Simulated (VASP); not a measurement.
# BN (F-43m) in VASP: vibrations by perturbation theory with LDA

Aim: the vibrations by perturbation theory of BN with LDA.

Program: VASP 6.6.1. These are calculated values, not measurements. Logs are shortened: lines on timing, memory, paths and dates and some standing lists are left out, and cuts for length are marked.

### 1 The cell of the first run

Symmetry: F-43m, No. 216, cubic system. Conventional cell: a = 3.615 Å, b = 3.615 Å, c = 3.615 Å, α = 90.00°, β = 90.00°, γ = 90.00°. Within 2.1 Å of B (site symmetry -43m) lie 4 N at 1.57 Å. N (site symmetry -43m) has 4 B at 1.57 Å within 2.1 Å.

### 2 Vibrations by perturbation theory, LDA

Contents of INCAR:

```
PREC = Accurate
ENCUT = 600
EDIFF = 1E-8
ISMEAR = 0
SIGMA = 0.01
LREAL = False
LASPH = True
NELM = 120
ALGO = Normal
ISIF = 2
LWAVE = False
LCHARG = True
GGA = CA
NBANDS = 11
IBRION = 8
NSW = 1
LEPSILON = True
GGA_COMPAT = False
```

Contents of KPOINTS:

```
regular mesh
0
Gamma
  8 8 8
```

Contents of POSCAR:

```
BN
1.0
    0.0000000000      1.8076000000      1.8076000000
    1.8076000000      0.0000000000      1.8076000000
    1.8076000000      1.8076000000      0.0000000000
B N
1 1
Direct
    0.0000000000      0.0000000000      0.0000000000
    0.2500000000      0.2500000000      0.2500000000
```

Potentials or basis: VASP PAW LDA potentials, release 64 (B, N).

Run with:

```sh
$ cat potpaw_LDA.64/B/POTCAR potpaw_LDA.64/N/POTCAR > POTCAR
$ mpirun -np 1 vasp_std > vasp.out
```

OUTCAR:

```text
PREC = Accurate
   ENCUT = 600
   EDIFF = 1E-8
   ISMEAR = 0
   LREAL = False
   LASPH = True
   NELM = 120
   ISIF = 2
   GGA = CA
   IBRION = 8
   NSW = 1
   LEPSILON = True

 ion  position               nearest neighbor table
   1  0.000  0.000  0.000-   2 1.57   2 1.57   2 1.57   2 1.57
   2  0.250  0.250  0.250-   1 1.57   1 1.57   1 1.57   1 1.57

  LATTYP: Found a face centered cubic cell.
 ALAT       =     3.6152000000

  Lattice vectors:

 A1 = (   0.0000000000,   1.8076000000,   1.8076000000)
 A2 = (   1.8076000000,   0.0000000000,   1.8076000000)
 A3 = (   1.8076000000,   1.8076000000,   0.0000000000)

Analysis of symmetry for initial positions (statically):
=====================================================================
 Subroutine PRICEL returns:
 Original cell was already a primitive cell.

 Routine SETGRP: Setting up the symmetry group for a
 face centered cubic supercell.

 Subroutine GETGRP returns: Found 24 space group operations
 (whereof 24 operations were pure point group operations)
 out of a pool of 48 trial point group operations.

The static configuration has the point symmetry T_d .

Analysis of symmetry for dynamics (positions and initial velocities):
=====================================================================
 Subroutine PRICEL returns:
 Original cell was already a primitive cell.

 Routine SETGRP: Setting up the symmetry group for a
 face centered cubic supercell.

 Subroutine GETGRP returns: Found 24 space group operations
 (whereof 24 operations were pure point group operations)
 out of a pool of 48 trial point group operations.

The dynamic configuration has the point symmetry T_d .

 Subroutine INISYM returns: Found 24 space group operations
 (whereof 24 operations are pure point group operations),
 and found     1 'primitive' translations

----------------------------------------------------------------------------------------

                                     Primitive cell

  volume of cell :      11.8124

  direct lattice vectors                    reciprocal lattice vectors
     0.000000000  1.807600000  1.807600000    -0.276609869  0.276609869  0.276609869
     1.807600000  0.000000000  1.807600000     0.276609869 -0.276609869  0.276609869
     1.807600000  1.807600000  0.000000000     0.276609869  0.276609869 -0.276609869

  length of vectors
     2.556332435  2.556332435  2.556332435     0.479102348  0.479102348  0.479102348

  position of ions in fractional coordinates (direct lattice)
     0.000000000  0.000000000  0.000000000
     0.250000000  0.250000000  0.250000000

  ion indices of the primitive-cell ions
   primitive index   ion index
                 1           1
                 2           2

----------------------------------------------------------------------------------------

 KPOINTS: regular mesh

Automatic generation of k-mesh.
 Grid dimensions read from file:
 generate k-points for:    8    8    8

 Generating k-lattice:

  Cartesian coordinates                     Fractional coordinates (reciprocal lattice)
    -0.034576234  0.034576234  0.034576234     0.125000000  0.000000000  0.000000000
     0.034576234 -0.034576234  0.034576234     0.000000000  0.125000000  0.000000000
     0.034576234  0.034576234 -0.034576234     0.000000000  0.000000000  0.125000000

  Length of vectors
     0.059887793  0.059887793  0.059887793

  Shift w.r.t. Gamma in fractional coordinates (k-lattice)
     0.000000000  0.000000000  0.000000000

 Subroutine IBZKPT returns following result:
 ===========================================

 Found     29 irreducible k-points:

 Following reciprocal coordinates:
            Coordinates               Weight
  0.000000  0.000000  0.000000      1.000000
  0.125000  0.000000  0.000000      8.000000
  0.250000  0.000000  0.000000      8.000000
  0.375000  0.000000  0.000000      8.000000
  0.500000  0.000000  0.000000      4.000000
  0.125000  0.125000  0.000000      6.000000
[... 16 lines left out ...]
  0.500000  0.250000  0.125000     48.000000
 -0.375000  0.250000  0.125000     24.000000
[... 421 lines left out ...]
     1.807600000  1.807600000  0.000000000     0.276609869  0.276609869 -0.276609869

 POSITION                                       TOTAL-FORCE (eV/Angst)
 -----------------------------------------------------------------------------------
      0.00000      0.00000      0.00000         0.000000      0.000000     -0.000000
      0.90380      0.90380      0.90380        -0.000000     -0.000000      0.000000
 -----------------------------------------------------------------------------------
    total drift:                               -0.000000     -0.000000     -0.000000

  FREE ENERGIE OF THE ION-ELECTRON SYSTEM (eV)
  ---------------------------------------------------
  free  energy   TOTEN  =       -19.4065172024 eV

  energy  without entropy=      -19.4065172024  energy(sigma->0) =      -19.40651720

 HEAD OF MICROSCOPIC STATIC DIELECTRIC TENSOR (INDEPENDENT PARTICLE, excluding Hartree and local field effects)
 ------------------------------------------------------
           4.762768     0.000000     0.000000
           0.000000     4.762768     0.000000
          -0.000000     0.000000     4.762768
 ------------------------------------------------------

 Free energy of the ion-electron system (eV)
  ---------------------------------------------------
  ---------------------------------------------------
  free energy    TOTEN  =        -0.12491121 eV

  energy without entropy =       -0.12491121

------------------------ aborting loop because EDIFF is reached ----------------------------------------

--------------------------------------- Ionic step        2  -------------------------------------------

------------------------ aborting loop because EDIFF is reached ----------------------------------------

--------------------------------------- Ionic step        3  -------------------------------------------

------------------------ aborting loop because EDIFF is reached ----------------------------------------

 PIEZOELECTRIC TENSOR FIELD DIRECTION 3  (e Angst)
 -----------------------------------------------------------------------------
    -0.00026 -0.75738  0.00000           ( -0.00000 -0.01054  0.00000)
    -0.75738 -0.00026  0.00000           ( -0.01054 -0.00000  0.00000)
     0.00000  0.00000  0.00015           (  0.00000  0.00000 -0.00000)

 PIEZOELECTRIC TENSOR FIELD DIRECTION 3  (C/m^2)
 -----------------------------------------------------------------------------
    -0.00035 -1.02727  0.00000
    -1.02727 -0.00035  0.00000
     0.00000  0.00000  0.00020

--------------------------------------- Ionic step        4  -------------------------------------------

------------------------ aborting loop because EDIFF is reached ----------------------------------------

[... ionic steps 5 to 6 ...]

--------------------------------------- Ionic step        7  -------------------------------------------

 Free energy of the ion-electron system (eV)
  ---------------------------------------------------
  ---------------------------------------------------
  free energy    TOTEN  =        -0.22657179 eV

  energy without entropy =       -0.22657179

------------------------ aborting loop because EDIFF is reached ----------------------------------------

 INTERNAL STRAIN TENSOR  FOR ION    2  DIRECTION 1   (eV/Angst):
 -----------------------------------------------------------------------------
    -0.03695  0.00000  0.00000
     0.00000  0.02050 -1.39807
     0.00000 -1.39807  0.02050

 MACROSCOPIC STATIC DIELECTRIC TENSOR (including local field effects in DFT)
 ------------------------------------------------------
           4.605674     0.000000     0.000000
           0.000000     4.605674     0.000000
           0.000000     0.000000     4.605674
 ------------------------------------------------------

 PIEZOELECTRIC TENSOR (including local field effects)  for field in x, y, z        (e  Angst)
          XX          YY          ZZ          XY          YZ          ZX
  --------------------------------------------------------------------------------
  x     0.00000     0.00000    -0.00000     0.00000    -0.75816     0.00000
  y     0.00000     0.00000    -0.00000     0.00000     0.00000    -0.75816
  z     0.00000     0.00000     0.00000    -0.75816     0.00000     0.00000

 PIEZOELECTRIC TENSOR (including local field effects)  for field in x, y, z        (C/m^2)
          XX          YY          ZZ          XY          YZ          ZX
  --------------------------------------------------------------------------------
  x     0.00000     0.00000    -0.00000     0.00000    -1.02833     0.00000
  y     0.00000     0.00000    -0.00000     0.00000     0.00000    -1.02833
  z     0.00000     0.00000     0.00000    -1.02833     0.00000     0.00000

 BORN EFFECTIVE CHARGES (including local field effects) (in |e|, cummulative output)
 ---------------------------------------------------------------------------------
 ion    1
    1     1.88798     0.00000     0.00000
    2     0.00000     1.88798     0.00000
    3     0.00000    -0.00000     1.88798
 ion    2
    1    -1.88798     0.00000     0.00000
    2     0.00000    -1.88798     0.00000
    3    -0.00000     0.00000    -1.88798

 INTERNAL STRAIN TENSOR FOR ION    2 for displacements in x,y,z  (eV/Angst):
          X           Y           Z          XY          YZ          ZX
  --------------------------------------------------------------------------------
  x    -0.00000     0.00000     0.00000     0.00000    -1.39807     0.00000
  y    -0.00000    -0.00000    -0.00000     0.00000     0.00000    -1.39807
  z     0.00000     0.00000    -0.00000    -1.39807     0.00000     0.00000

 SECOND DERIVATIVES (NOT SYMMETRIZED)
 ------------------------------------
               1X          1Y          1Z          2X          2Y          2Z
  1X   -23.940389    0.000000    0.000000   23.940389    0.000000    0.000000
  1Y     0.000000  -23.940389    0.000000    0.000000   23.940389    0.000000
  1Z     0.000000    0.000000  -23.940389    0.000000    0.000000   23.940389
  2X    23.944820    0.000000    0.000000  -23.944820    0.000000    0.000000
  2Y     0.000000   23.944820    0.000000    0.000000  -23.944820    0.000000
  2Z     0.000000    0.000000   23.944820    0.000000    0.000000  -23.944820

 Eigenvectors and eigenvalues of the dynamical matrix
 ----------------------------------------------------

   1 f  =   30.970789 THz   194.595204 2PiTHz 1033.074308 cm-1   128.084832 meV
             X         Y         Z           dx          dy          dz
      0.000000  0.000000  0.000000     0.751158    0.000000    0.000000
      0.903800  0.903800  0.903800    -0.660123    0.000000    0.000000
[... 21 lines left out ...]
   6 f/i=    0.001421 THz     0.008929 2PiTHz    0.047403 cm-1     0.005877 meV
             X         Y         Z           dx          dy          dz
      0.000000  0.000000  0.000000    -0.228804   -0.618505   -0.029367
      0.903800  0.903800  0.903800    -0.260358   -0.703800   -0.033416

--------------------------------------------------------------------------------------------------------

 MACROSCOPIC STATIC DIELECTRIC TENSOR IONIC CONTRIBUTION
 ------------------------------------------------------
           2.280618     0.000000    -0.000000
           0.000000     2.280618     0.000000
          -0.000000     0.000000     2.280618
 ------------------------------------------------------

 ELASTIC MODULI CONTR FROM IONIC RELAXATION (kBar)
 Direction    XX          YY          ZZ          XY          YZ          ZX
 --------------------------------------------------------------------------------
 XX          -0.0000      0.0000      0.0000      0.0000     -0.0000     -0.0000
 YY           0.0000     -0.0000     -0.0000      0.0000      0.0000     -0.0000
 ZZ           0.0000     -0.0000     -0.0000     -0.0000      0.0000     -0.0000
 XY           0.0000      0.0000     -0.0000     -9.5896      0.0000     -0.0000
 YZ          -0.0000      0.0000      0.0000      0.0000     -9.5896     -0.0000
 ZX          -0.0000     -0.0000     -0.0000     -0.0000     -0.0000     -9.5896
 --------------------------------------------------------------------------------

 PIEZOELECTRIC TENSOR IONIC CONTR  for field in x, y, z        (C/m^2)
          XX          YY          ZZ          XY          YZ          ZX
  --------------------------------------------------------------------------------
  x     0.00000    -0.00000    -0.00000    -0.00000     0.13915     0.00000
  y     0.00000     0.00000     0.00000     0.00000     0.00000     0.13915
  z    -0.00000    -0.00000     0.00000     0.13915    -0.00000    -0.00000
```

Wall time 56 s (1 thread of Intel Xeon 8481C, shared host); peak memory 0.15 GiB.

What came out:

* Electronic dielectric tensor (diagonal): 4.61
* Born charges (mean of the diagonal): B +1.89; N -1.89 e
* Highest phonon frequency at Γ, LO-TO splitting left out: 1033 cm⁻¹

Phonon frequencies in cm⁻¹ (negative: imaginary):
| q point | frequencies |
| --- | --- |
| (0.000, 0.000, 0.000) | 0 0 0 1033 1033 1033 |

Electronic dielectric tensor:
```
4.61 0.00 0.00
0.00 4.61 0.00
0.00 0.00 4.61
```

Born effective charge tensors (e):
atom 1, B
```
1.89 0.00 0.00
0.00 1.89 0.00
0.00 0.00 1.89
```
atom 2, N
```
-1.89  0.00  0.00
 0.00 -1.89  0.00
 0.00  0.00 -1.89
```

Caveat: the k points lie up to 0.38 Å⁻¹ apart; the cell stands under pressure or tension, which shifts response properties.
